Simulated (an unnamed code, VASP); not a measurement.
**Two plane-wave programs on CsCl**

```
Cs Cl
1.0
     4.12300    0.00000    0.07731
     0.00000    4.12300    0.00000
     0.07731    0.00000    4.12300
Cs Cl
1 1
Direct
  0.00000 0.00000 0.00000
  0.50000 0.50000 0.50000
```

Change from the starting cell: strain +0.0375 x Voigt [0, 0, 0, 0, 1, 0], atoms carried along.

Alike in both runs: task single point; functional PBE; k mesh 6 × 6 × 6; occupations gaussian, width 0.05 eV; no spin polarisation.

|  | VASP | unnamed code |
| --- | --- | --- |
| version | VASP 6.6.1 | unnamed code |
| potentials or method | VASP PAW PBE potentials, release 64 (Cs_sv, Cl), cutoff 500 eV | scalar-relativistic, plane waves, PAW |
| valence electrons in the cell | 16 | 16 |

The unnamed code gave:

| Quantity | Value |
| --- | --- |
| gap on the k mesh at the Fermi level (eV) | 5.26 |
| least direct gap on the mesh (eV) | 5.26 |
| pressure (GPa) | 1.0 |
| traceless stress, the component that is largest in VASP (GPa) | -0.30 |

Which values does VASP return?

gap on the k mesh at the Fermi level (eV): 5.25; least direct gap on the mesh (eV): 5.25; pressure (GPa): 1.1; traceless stress, the component that is largest in VASP (GPa): -0.31.

With one functional, cell and mesh, what is left measures potentials, basis and numerics.

Spin-orbit coupling is off throughout.

How long it took:

- unnamed code: 2.8 s of wall time on 1 thread of an Arm Neoverse V1, started by `dft run input.yaml --threads 1 --pin off --max-ram 2560MiB --backend cpu --events-out ev --progress --plain --runs-dir out`.

Each time is that of a single run on a shared host, so it is rough. A time includes anything else that the run computed. The unnamed code was a development build. These times show the scale of the cost.
